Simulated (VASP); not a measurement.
# FePdC6N6 (Fm-3m) in VASP: single point with PBE

Aim: the single point of FePdC6N6 with PBE.

All numbers are computed with VASP 6.6.1; they aren't measurements. Logs are shortened: lines on timing, memory, paths and dates and some standing lists are left out, and cuts for length are marked.

## 1. The cell of the first run

The structure is cubic, space group Fm-3m (No. 225). The conventional cell has a = 10.276 Å, b = 10.276 Å, c = 10.276 Å, α = 90.00°, β = 90.00°, γ = 90.00°. Fe (site symmetry m-3m) has 6 C at 1.94 Å within 2.6 Å. Within 2.7 Å of Pd (site symmetry m-3m) lie 6 N at 2.03 Å. Within 1.6 Å of C (site symmetry 4mm) lie 1 N at 1.17 Å. Within 1.6 Å of N (site symmetry 4mm) lie 1 C at 1.17 Å.

## 2. Single point, PBE, collinear spin, ferromagnetic start

Input file INCAR:

```
SYSTEM = FePdC6N6
ALGO = Normal ; EDIFF = 1E-6
ENCUT = 700 ; GGA = PE
GGA_COMPAT = .FALSE. ; ISIF = 2
ISMEAR = 0 ; ISPIN = 2
LASPH = .TRUE. ; LCHARG = .FALSE.
LMAXMIX = 4 ; LORBIT = 11
LREAL = .FALSE. ; LWAVE = .FALSE.
MAGMOM = 4 0 0 0 0 0 0 0 0 0 0 0 0 0 ; NBANDS = 61
NELM = 200 ; PREC = Accurate
SIGMA = 0.1
```

Input file KPOINTS:

```
k-points
0
G
  4 4 4
  0 0 0
```

Input file POSCAR:

```
FePdC6N6
1.0
    0.0000000000      5.1380000000      5.1380000000
    5.1380000000      0.0000000000      5.1380000000
    5.1380000000      5.1380000000      0.0000000000
Fe Pd C N
1 1 6 6
Direct
    0.0000000000      0.0000000000      0.0000000000
    0.5000000000      0.5000000000      0.5000000000
    0.8114052200      0.1885947800      0.1885947800
    0.1885947800      0.8114052200      0.1885947800
    0.1885947800      0.1885947800      0.8114052200
    0.1885947800      0.8114052200      0.8114052200
    0.8114052200      0.1885947800      0.8114052200
    0.8114052200      0.8114052200      0.1885947800
    0.6975476800      0.3024523200      0.3024523200
    0.3024523200      0.6975476800      0.3024523200
    0.3024523200      0.3024523200      0.6975476800
    0.3024523200      0.6975476800      0.6975476800
    0.6975476800      0.3024523200      0.6975476800
    0.6975476800      0.6975476800      0.3024523200
```

Potentials or basis: VASP PAW PBE potentials, release 64 (Fe_sv, Pd_sv_GW, C, N).

The run is started by

```
$ cat potpaw_PBE.64/Fe_sv/POTCAR potpaw_PBE.64/Pd_sv_GW/POTCAR potpaw_PBE.64/C/POTCAR potpaw_PBE.64/N/POTCAR > POTCAR
$ mpirun -np 1 vasp_std > vasp.out
```

OUTCAR:

```text
SYSTEM = FePdC6N6
   EDIFF = 1E-6
   ENCUT = 700
   GGA = PE
   ISIF = 2
   ISMEAR = 0
   ISPIN = 2
   LASPH = .TRUE.
   LORBIT = 11
   LREAL = .FALSE.
   NELM = 200
   PREC = Accurate

 ion  position               nearest neighbor table
   1  0.000  0.000  0.000-   3 1.94   4 1.94   5 1.94   6 1.94   7 1.94   8 1.94
   2  0.500  0.500  0.500-   9 2.03  10 2.03  11 2.03  12 2.03  13 2.03  14 2.03
   3  0.811  0.189  0.189-   9 1.17   1 1.94
   4  0.189  0.811  0.189-  10 1.17   1 1.94
   5  0.189  0.189  0.811-  11 1.17   1 1.94
   6  0.189  0.811  0.811-  12 1.17   1 1.94
   7  0.811  0.189  0.811-  13 1.17   1 1.94
   8  0.811  0.811  0.189-  14 1.17   1 1.94
   9  0.698  0.302  0.302-   3 1.17   2 2.03
  10  0.302  0.698  0.302-   4 1.17   2 2.03
  11  0.302  0.302  0.698-   5 1.17   2 2.03
  12  0.302  0.698  0.698-   6 1.17   2 2.03
  13  0.698  0.302  0.698-   7 1.17   2 2.03
  14  0.698  0.698  0.302-   8 1.17   2 2.03

  LATTYP: Found a face centered cubic cell.
 ALAT       =    10.2760000000

  Lattice vectors:

 A1 = (   0.0000000000,   5.1380000000,   5.1380000000)
 A2 = (   5.1380000000,   0.0000000000,   5.1380000000)
 A3 = (   5.1380000000,   5.1380000000,   0.0000000000)

Analysis of symmetry for initial positions (statically):
=====================================================================
 Subroutine PRICEL returns:
 Original cell was already a primitive cell.

 Routine SETGRP: Setting up the symmetry group for a
 face centered cubic supercell.

 Subroutine GETGRP returns: Found 48 space group operations
 (whereof 48 operations were pure point group operations)
 out of a pool of 48 trial point group operations.

The static configuration has the point symmetry O_h .

Analysis of symmetry for dynamics (positions and initial velocities):
=====================================================================
 Subroutine PRICEL returns:
 Original cell was already a primitive cell.

[... 191 lines left out ...]
      2     -87.2545      1.00000
      3     -54.4998      1.00000
      4     -54.4998      1.00000
      5     -54.4998      1.00000
      6     -53.3100      1.00000
[... 461 lines left out ...]
     55       4.0698      0.00000
     56       4.2714      0.00000
 Fermi energy:        -1.1369753002

 spin component 2

 k-point     1 :       0.0000    0.0000    0.0000
  band No.  band energies     occupation
      1     -88.9085      1.00000
      2     -87.2599      1.00000
      3     -54.4999      1.00000
      4     -54.4999      1.00000
      5     -54.4999      1.00000
      6     -53.3152      1.00000
[... 461 lines left out ...]
     55       4.0687      0.00000
     56       4.2715      0.00000
 [bands above 56 left out]

------------------------ aborting loop because EDIFF is reached ----------------------------------------

  FORCE on cell =-STRESS in cart. coord.  units (eV):
  Direction    XX          YY          ZZ          XY          YZ          ZX
  --------------------------------------------------------------------------------------
  -------------------------------------------------------------------------------------
  Total       -6.7923951     -6.7923951     -6.7923951     -0.0000000      0.0000000      0.0000000
  in kB      -40.1163332    -40.1163332    -40.1163332     -0.0000000      0.0000000      0.0000000
  external PRESSURE =     -40.1163332 kB  Pullay stress =       0.0000000 kB

 VOLUME and BASIS-vectors are now :
 -----------------------------------------------------------------------------
  energy-cutoff  :      700.00
  volume of cell :      271.28
      direct lattice vectors                 reciprocal lattice vectors
     0.000000000  5.138000000  5.138000000    -0.097314130  0.097314130  0.097314130
     5.138000000  0.000000000  5.138000000     0.097314130 -0.097314130  0.097314130
     5.138000000  5.138000000  0.000000000     0.097314130  0.097314130 -0.097314130

 POSITION                                       TOTAL-FORCE (eV/Angst)
 -----------------------------------------------------------------------------------
      0.00000      0.00000      0.00000         0.000000      0.000000      0.000000
      5.13800      5.13800      5.13800         0.000000      0.000000      0.000000
      1.93800      5.13800      5.13800        -0.979009      0.000000      0.000000
      5.13800      1.93800      5.13800         0.000000     -0.979009      0.000000
      5.13800      5.13800      1.93800         0.000000      0.000000     -0.979009
      8.33800      5.13800      5.13800         0.979009      0.000000      0.000000
      5.13800      8.33800      5.13800         0.000000      0.979009      0.000000
      5.13800      5.13800      8.33800         0.000000      0.000000      0.979009
      3.10800      5.13800      5.13800         0.990903      0.000000      0.000000
      5.13800      3.10800      5.13800         0.000000      0.990903      0.000000
      5.13800      5.13800      3.10800         0.000000      0.000000      0.990903
      7.16800      5.13800      5.13800        -0.990903      0.000000      0.000000
      5.13800      7.16800      5.13800         0.000000     -0.990903      0.000000
      5.13800      5.13800      7.16800         0.000000      0.000000     -0.990903
 -----------------------------------------------------------------------------------
    total drift:                                0.000000      0.000000     -0.000000

  FREE ENERGIE OF THE ION-ELECTRON SYSTEM (eV)
  ---------------------------------------------------
  free  energy   TOTEN  =      -110.4885776062 eV

  energy  without entropy=     -110.4712224355  energy(sigma->0) =     -110.47990002

 total charge

# of ion       s       p       d       f       tot
--------------------------------------------------
    1        2.174   6.095   5.522   0.000  13.791
    2        2.166   6.238   6.978   0.048  15.429
    3        0.953   1.586   0.000   0.000   2.539
    4        0.953   1.586   0.000   0.000   2.539
    5        0.953   1.586   0.000   0.000   2.539
    6        0.953   1.586   0.000   0.000   2.539
    7        0.953   1.586   0.000   0.000   2.539
    8        0.953   1.586   0.000   0.000   2.539
    9        1.270   2.603   0.000   0.000   3.874
   10        1.270   2.603   0.000   0.000   3.874
   11        1.270   2.603   0.000   0.000   3.874
   12        1.270   2.603   0.000   0.000   3.874
   13        1.270   2.603   0.000   0.000   3.874
   14        1.270   2.603   0.000   0.000   3.874
--------------------------------------------------
tot         17.680  37.471  12.500   0.048  67.699

 magnetization (x)

# of ion       s       p       d       f       tot
--------------------------------------------------
    1       -0.000  -0.000  -0.004   0.000  -0.004
    2        0.000   0.000  -0.000   0.000  -0.000
    3        0.000   0.000   0.000   0.000   0.000
    4        0.000   0.000   0.000   0.000   0.000
    5        0.000   0.000   0.000   0.000   0.000
    6        0.000   0.000   0.000   0.000   0.000
    7        0.000   0.000   0.000   0.000   0.000
    8        0.000   0.000   0.000   0.000   0.000
    9       -0.000  -0.000   0.000   0.000  -0.000
   10       -0.000  -0.000   0.000   0.000  -0.000
   11       -0.000  -0.000   0.000   0.000  -0.000
   12       -0.000  -0.000   0.000   0.000  -0.000
   13       -0.000  -0.000   0.000   0.000  -0.000
   14       -0.000  -0.000   0.000   0.000  -0.000
--------------------------------------------------
tot          0.000  -0.000  -0.004   0.000  -0.004
```

OSZICAR:

```text
N       E                     dE             d eps       ncg     rms          rms(c)
DAV:   1     0.106591684609E+04    0.10659E+04   -0.50521E+04  2136   0.172E+03
DAV:   2     0.307889893033E+02   -0.10351E+04   -0.96578E+03  2140   0.538E+02
DAV:   3    -0.130005252709E+03   -0.16079E+03   -0.15594E+03  2984   0.217E+02
[... 24 lines left out ...]
DAV:  28    -0.110488564868E+03   -0.63381E-05   -0.33404E-06  2054   0.197E-02    0.302E-02
DAV:  29    -0.110488572277E+03   -0.74089E-05   -0.75279E-06  2728   0.258E-02    0.137E-02
DAV:  30    -0.110488575714E+03   -0.34377E-05   -0.32268E-06  2064   0.164E-02    0.140E-02
DAV:  31    -0.110488576755E+03   -0.10407E-05   -0.13473E-06  1392   0.144E-02    0.111E-02
DAV:  32    -0.110488577606E+03   -0.85127E-06   -0.94450E-07  1408   0.982E-03
   1 F= -.11048858E+03 E0= -.11047990E+03  d E =-.173552E-01  mag=    -0.0042
```

Wall time 24 min (1 thread of Intel Xeon Platinum 8488C (Sapphire Rapids), shared host); peak memory 0.99 GiB.

What came out:

```yaml
Free_energy: -110.4886 eV
Pressure: -4.0 GPa
Largest_force: 0.991 eV/Å
Band_gap_on_the_k_mesh: 0.15 eV
Net_moment: -0.01 μB per cell
Valence_electrons_inside_the_program's_atomic_spheres: Fe 13.79; Pd 15.43; C 2.54; N 3.87
```

Forces in eV/Å, atoms in the order of the input:
```
Fe   0.000  0.000  0.000
Pd   0.000  0.000  0.000
C   -0.979  0.000  0.000
C    0.000 -0.979  0.000
C    0.000  0.000 -0.979
C    0.979  0.000  0.000
C    0.000  0.979  0.000
C    0.000  0.000  0.979
N    0.991  0.000  0.000
N    0.000  0.991  0.000
N    0.000  0.000  0.991
N   -0.991  0.000  0.000
N    0.000 -0.991  0.000
N    0.000  0.000 -0.991
```

Levels at points of the mesh, in eV from the valence-band top:
Spin up:
```csv
k point,band 40,band 41,band 42,band 43,band 44,band 45,band 46,band 47,band 48,band 49
"(0.00, 0.00, 0.00)",-2.60,-2.60,-0.12,-0.12,-0.12,0.15,0.15,4.13,4.13,4.78
"(0.50, 0.00, 0.00)",-2.47,-2.31,-0.22,-0.16,-0.16,0.42,0.42,3.97,3.97,4.58
"(0.50, 0.50, 0.00)",-2.42,-2.36,-0.11,0.00,0.00,0.15,0.26,3.90,4.17,4.69
```
Spin down:
```
           k point  band 40  band 41  band 42  band 43  band 44  band 45  band 46  band 47  band 48  band 49
(0.00, 0.00, 0.00)    -2.60    -2.60    -0.12    -0.12    -0.12     0.15     0.15     4.13     4.13     4.77
(0.50, 0.00, 0.00)    -2.47    -2.31    -0.22    -0.16    -0.16     0.42     0.42     3.97     3.97     4.58
(0.50, 0.50, 0.00)    -2.42    -2.36    -0.12     0.00     0.00     0.15     0.25     3.90     4.17     4.69
```

Caveat: the cell stands under tension; the moments typed at the start vanished in this run. A k mesh can miss the band edges.
